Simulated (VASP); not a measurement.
A run of VASP 6.6.1 is set up as follows.

File INCAR:

```
SYSTEM = V4N
  PREC = Accurate
  ENCUT = 520
  EDIFF = 1E-6
  ISMEAR = 0
  SIGMA = 0.1
  LREAL = .False.
  LASPH = .True.
  NELM = 100
  ALGO = Fast
  ISIF = 2
  LWAVE = .False.
  LCHARG = .False.
  LDIPOL = .True.
  IDIPOL = 3
  DIPOL = 0.5 0.5 0.493
  GGA = PS
  NBANDS = 36
```

Contents of KPOINTS:

```
regular mesh
0
Gamma
  12 12 1
  0 0 0
```

Contents of POSCAR:

```
V4N
1.0
    2.5624431093      0.0000000000      0.0000000000
   -0.8541477031      2.4158945320      0.0000000000
    0.0000000000      0.0000000000     25.2766781127
V N
4 1
Direct
    0.5000000000      0.5000000000      0.3362783655
    0.0000000000      0.0000000000      0.4190513481
    0.4915951656      0.5084048344      0.4986723070
   -0.0122080712      0.0122080712      0.5877400620
    0.3727010938      0.6272989062      0.6217183124
```

Potentials or basis: VASP PAW PBE potentials, release 64 (V_sv, N).

Command:

```sh
$ cat potpaw_PBE.64/V_sv/POTCAR potpaw_PBE.64/N/POTCAR > POTCAR
$ mpirun -np 1 vasp_std > vasp.out
```

Question: Estimate the largest force.

Answer: 0.300 eV/Å.

Question: Estimate the band gap on the k mesh.

Answer: Zero (an odd number of electrons rules out a gap without spin polarisation).

Forces on the atoms (eV/Å):
```
V    0.015 -0.011  0.284
V   -0.017  0.012 -0.300
V    0.005 -0.003  0.006
V   -0.007  0.005 -0.100
N    0.005 -0.003  0.109
```

Caveat: the PAW data sets were made with another functional, which shifts forces and pressure a little; the run has no spin polarisation. With open d or f shells a metallic result of PBEsol can be an artefact of self-interaction; +U or a hybrid may open a gap.

Timing: the PBEsol single point behind this (5 atoms in its input) took 4.5 min (wall time) on one MPI rank of Intel Xeon 6975P-C (Granite Rapids). The host was shared, so the time is rough.
